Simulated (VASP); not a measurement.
# Si (P6/mmm) in VASP: elastic constants with PBEsol

Aim: the elastic constants of Si with PBEsol.

Program: VASP 6.6.1. These are calculated values, not measurements. Logs are shortened: lines on timing, memory, paths and dates and some standing lists are left out, and cuts for length are marked.

### 1 The cell of the first run

It takes space group P6/mmm (No. 191, hexagonal). Conventional cell: a = 2.527 Å, b = 2.527 Å, c = 2.373 Å, α = 90.00°, β = 90.00°, γ = 120.00°. Si (site symmetry 6/mmm) has 8 Si at 2.37 to 2.53 Å within 3.1 Å.

This isn't the form of Si at room conditions, which is diamond.

### 2 Elastic constants, PBEsol

INCAR

```
SYSTEM = Si
PREC     = Accurate       ! precision mode
ENCUT    = 500            ! plane-wave cutoff, eV
EDIFF    = 1E-8           ! SCF threshold, eV
ISMEAR   = 1              ! smearing method
SIGMA    = 0.05           ! smearing width, eV
LREAL    = .FALSE.        ! projectors in reciprocal space
LASPH    = .TRUE.         ! aspherical terms in the spheres
NELM     = 120            ! most SCF steps
ALGO     = Normal         ! electronic algorithm
ISIF     = 3              ! what is computed and relaxed
LWAVE    = .FALSE.        ! write WAVECAR
LCHARG   = .FALSE.        ! write CHGCAR
GGA      = PS             ! functional
IBRION   = 6              ! ionic algorithm
NFREE    = 2            
POTIM    = 0.015          ! step
NSW      = 1              ! ionic steps
GGA_COMPAT= .FALSE.
```

KPOINTS

```
Automatic mesh
0
G
  20 20 18
  0 0 0
```

POSCAR

```
Si
1.0
    2.5270000000      0.0000000000      0.0000000000
   -1.2635000000      2.1884461954      0.0000000000
    0.0000000000      0.0000000000      2.3730000000
Si
1
Direct
    0.0000000000      0.0000000000      0.0000000000
```

Potentials or basis: VASP PAW PBE potentials, release 64 (Si).

Launch:

```console
> cat potpaw_PBE.64/Si/POTCAR > POTCAR
> mpirun -np 1 vasp_std > vasp.out
```

OUTCAR:

```text
SYSTEM = Si
   PREC = Accurate
   ENCUT = 500
   EDIFF = 1E-8
   ISMEAR = 1
   LREAL = .FALSE.
   LASPH = .TRUE.
   NELM = 120
   ISIF = 3
   GGA = PS
   IBRION = 6
   NFREE = 2
   POTIM = 0.015
   NSW = 1

 ion  position               nearest neighbor table
   1  0.000  0.000  0.000-

  LATTYP: Found a hexagonal cell.
 ALAT       =     2.5270000000
 C/A-ratio  =     0.9390581717

  Lattice vectors:

 A1 = (   2.5270000000,   0.0000000000,   0.0000000000)
 A2 = (  -1.2635000000,   2.1884461954,   0.0000000000)
 A3 = (   0.0000000000,   0.0000000000,   2.3730000000)

Analysis of symmetry for initial positions (statically):
=====================================================================
 Subroutine PRICEL returns:
 Original cell was already a primitive cell.

 Routine SETGRP: Setting up the symmetry group for a
 hexagonal supercell.

 Subroutine GETGRP returns: Found 24 space group operations
 (whereof 24 operations were pure point group operations)
 out of a pool of 24 trial point group operations.

The static configuration has the point symmetry D_6h.

Analysis of symmetry for dynamics (positions and initial velocities):
=====================================================================
 Subroutine PRICEL returns:
 Original cell was already a primitive cell.

 Routine SETGRP: Setting up the symmetry group for a
 hexagonal supercell.

 Subroutine GETGRP returns: Found 24 space group operations
 (whereof 24 operations were pure point group operations)
 out of a pool of 24 trial point group operations.

The dynamic configuration has the point symmetry D_6h.

 Subroutine INISYM returns: Found 24 space group operations
 (whereof 24 operations are pure point group operations),
 and found     1 'primitive' translations

----------------------------------------------------------------------------------------

                                     Primitive cell

  volume of cell :      13.1232

  direct lattice vectors                    reciprocal lattice vectors
     2.527000000  0.000000000  0.000000000     0.395726157  0.228472604  0.000000000
    -1.263500000  2.188446195  0.000000000     0.000000000  0.456945207  0.000000000
     0.000000000  0.000000000  2.373000000     0.000000000  0.000000000  0.421407501

  length of vectors
     2.527000000  2.527000000  2.373000000     0.456945207  0.456945207  0.421407501

  position of ions in fractional coordinates (direct lattice)
     0.000000000  0.000000000  0.000000000

  ion indices of the primitive-cell ions
   primitive index   ion index
                 1           1

----------------------------------------------------------------------------------------

 KPOINTS: Automatic mesh

Automatic generation of k-mesh.
 Grid dimensions read from file:
 generate k-points for:   20   20   18

 Generating k-lattice:

  Cartesian coordinates                     Fractional coordinates (reciprocal lattice)
     0.019786308  0.011423630  0.000000000     0.050000000  0.000000000  0.000000000
     0.000000000  0.022847260  0.000000000     0.000000000  0.050000000  0.000000000
     0.000000000  0.000000000  0.023411528     0.000000000  0.000000000  0.055555556

[... 85 lines left out ...]
   LEPSILON=     F    determine dielectric tensor
   LRPA    =     F    only Hartree local field effects (RPA)
 finite differences with symmetry
 non-spin polarized calculation
 Methfessel and Paxton  Order N= 1 SIGMA  =   0.05
  energy-cutoff  :      500.00
  volume of cell :       13.12
 maximum number of plane-waves:       346
   NGX =  9   NGY =  9   NGZ =  9

--------------------------------------- Ionic step        1  -------------------------------------------

 number of electron       3.9999999 magnetization

 Free energy of the ion-electron system (eV)
  ---------------------------------------------------
  ext. energy  EPLUGINS =         0.00000000
  ---------------------------------------------------
  free energy    TOTEN  =        -5.46887072 eV

  energy without entropy =       -5.46886368  energy(sigma->0) =       -5.46886837

------------------------ aborting loop because EDIFF is reached ----------------------------------------

  FORCE on cell =-STRESS in cart. coord.  units (eV):
  Direction    XX          YY          ZZ          XY          YZ          ZX
  --------------------------------------------------------------------------------------
  -------------------------------------------------------------------------------------
  Total        1.4289724      1.4289724      1.5746741      0.0000000      0.0000000      0.0000000
  in kB      174.4598793    174.4598794    192.2482586      0.0000000      0.0000000      0.0000000
  external PRESSURE =     180.3893391 kB  Pullay stress =       0.0000000 kB
[... 86 lines left out ...]
  FREE ENERGIE OF THE ION-ELECTRON SYSTEM (eV)
  ---------------------------------------------------
  free  energy   TOTEN  =        -5.4444504599 eV

  energy  without entropy=       -5.4444629381  energy(sigma->0) =       -5.44445462

[... ionic steps 4 to 14 ...]

--------------------------------------- Ionic step       15  -------------------------------------------

 number of electron       4.0000000 magnetization

------------------------ aborting loop because EDIFF is reached ----------------------------------------
[... 65 lines left out ...]
--------------------------------------- Ionic step       17  -------------------------------------------

 number of electron       4.0000000 magnetization

 Free energy of the ion-electron system (eV)
  ---------------------------------------------------
  ext. energy  EPLUGINS =         0.00000000
  ---------------------------------------------------
  free energy    TOTEN  =        -5.46887085 eV

  energy without entropy =       -5.46886381  energy(sigma->0) =       -5.46886850

 E-fermi :  11.1943     XC(G=0): -11.5843

 val. band max:       11.1901902636   @ k =   0.3500   0.2000   0.5000
 cond. band min:      11.1954959862   @ k =   0.3500   0.2000   0.4444
 fundamental gap:      0.0053057226
 Fermi energy:        11.1943300257

 k-point     1 :       0.0000    0.0000    0.0000
  band No.  band energies     occupation
      1      -4.0219      2.00000
      2      18.7809      0.00000
      3      20.0328      0.00000
      4      22.7319      0.00000
      5      22.7319      0.00000
      6      23.8477      0.00000
[... 199 lines left out ...]
 k-point    24 :       0.2500    0.1000    0.0000
  band No.  band energies     occupation
      1      -1.0934      2.00000
      2      10.4087      2.00000
      3      14.5222      0.00000
      4      21.6717      0.00000
      5      22.4785      0.00000
      6      26.3046      0.00000

 [... further k-points ...]
[... 5 lines left out ...]
  --------------------------------------------------------------------------------------
  -------------------------------------------------------------------------------------
  Total        1.4289767      1.4289767      1.5746493      0.0000000      0.0000000      0.0000000
  in kB      174.4604093    174.4604093    192.2452290      0.0000000      0.0000000      0.0000000
  external PRESSURE =     180.3886825 kB  Pullay stress =       0.0000000 kB
[... 16 lines left out ...]
  FREE ENERGIE OF THE ION-ELECTRON SYSTEM (eV)
  ---------------------------------------------------
  free  energy   TOTEN  =        -5.4688708459 eV

  energy  without entropy=       -5.4688638067  energy(sigma->0) =       -5.46886850

 INTERNAL STRAIN TENSORS FROM STRAINED CELLS
 ============================================

 INTERNAL STRAIN TENSOR FOR ION    1 for displacements in x,y,z  (eV/Angst):
          X           Y           Z          XY          YZ          ZX
  --------------------------------------------------------------------------------
  x     0.00000    -0.00000     0.00000     0.00000     0.00000     0.00000
  y     0.00000     0.00000     0.00000     0.00000     0.00000     0.00000
  z     0.00000     0.00000     0.00000     0.00000     0.00000     0.00000

 INTERNAL STRAIN TENSORS FROM DISPLACED ATOMS
 ============================================

 INTERNAL STRAIN TENSOR FOR ION    1 for displacements in x,y,z  (eV/Angst):
          X           Y           Z          XY          YZ          ZX
  --------------------------------------------------------------------------------
  x     0.00000     0.00000     0.00000     0.00000     0.00000     0.00000
  y     0.00000     0.00000     0.00000     0.00000     0.00000     0.00000
  z     0.00000     0.00000     0.00000     0.00000     0.00000     0.00000

 Eigenvectors and eigenvalues of the dynamical matrix
 ----------------------------------------------------

   1 f  =    0.000000 THz     0.000000 2PiTHz    0.000000 cm-1     0.000000 meV
             X         Y         Z           dx          dy          dz
      0.000000  0.000000  0.000000     0.000000    1.000000    0.000000

   2 f  =    0.000000 THz     0.000000 2PiTHz    0.000000 cm-1     0.000000 meV
             X         Y         Z           dx          dy          dz
      0.000000  0.000000  0.000000     1.000000    0.000000    0.000000

   3 f/i=    0.000000 THz     0.000000 2PiTHz    0.000000 cm-1     0.000000 meV
             X         Y         Z           dx          dy          dz
      0.000000  0.000000  0.000000     0.000000    0.000000    1.000000

--------------------------------------------------------------------------------------------------------

 ELASTIC MODULI CONTR FROM IONIC RELAXATION (kBar)
 Direction    XX          YY          ZZ          XY          YZ          ZX
 --------------------------------------------------------------------------------
 XX           0.0000      0.0000      0.0000      0.0000      0.0000      0.0000
 YY           0.0000      0.0000      0.0000      0.0000      0.0000      0.0000
 ZZ           0.0000      0.0000      0.0000      0.0000      0.0000      0.0000
 XY           0.0000      0.0000      0.0000      0.0000      0.0000      0.0000
 YZ           0.0000      0.0000      0.0000      0.0000      0.0000      0.0000
 ZX           0.0000      0.0000      0.0000      0.0000      0.0000      0.0000
 --------------------------------------------------------------------------------

 TOTAL ELASTIC MODULI (kBar)
 Direction    XX          YY          ZZ          XY          YZ          ZX
 --------------------------------------------------------------------------------
 XX        2997.1320   1236.7353    662.0814      0.0000     -0.0000      0.0000
 YY        1236.7353   2997.1320    662.0814      0.0000      0.0000     -0.0000
 ZZ         662.0814    662.0814   4533.2369      0.0000     -0.0000      0.0000
 XY           0.0000      0.0000      0.0000    880.1983     -0.0000      0.0000
 YZ           0.0000     -0.0000     -0.0000     -0.0000    806.1063      0.0000
 ZX           0.0000     -0.0000      0.0000      0.0000      0.0000    806.1063
 --------------------------------------------------------------------------------
```

Wall time 15 min (1 thread of Oxide Virtual Turin-like, shared host); peak memory 0.3 GiB.

What came out:

| Item | Value |
| --- | --- |
| Voigt bulk modulus | 192 GPa |

Elastic tensor in Voigt notation (GPa, in the Cartesian axes of the cell as first typed):
```
317 141  85   0   0   0
141 317  85   0   0   0
 85  85 473   0   0   0
  0   0   0  81   0   0
  0   0   0   0  81   0
  0   0   0   0   0  88
```

Clamped-ion elastic tensor (GPa):
```
317 141  85   0   0   0
141 317  85   0   0   0
 85  85 473   0   0   0
  0   0   0  81   0   0
  0   0   0   0  81   0
  0   0   0   0   0  88
```

On the elastic constants: the pressures along x, y and z are 17.4, 17.4 and 19.2 GPa, from OUTCAR's first "in kB" line. By the convention of its IBRION = 6 tables, VASP leaves the pressure out of the nine constants of the upper-left block (C11, C12, …, C33). The slopes of stress against strain, which give the moduli and decide stability, include it. So each of those nine had the mean of the pressures along its two axes added, and the others, such as C44, are unchanged. For a stress that isn't hydrostatic this is approximate, and the constants may still be off by about 1.8 GPa. That makes C11 317 GPa in place of 300, and the Voigt bulk modulus 192 GPa in place of 174. The table in the OUTCAR excerpt is as VASP printed it.

Caveat: the cell is under stress, which shifts elastic constants; the PAW data sets were made with another functional, which shifts forces and pressure a little.
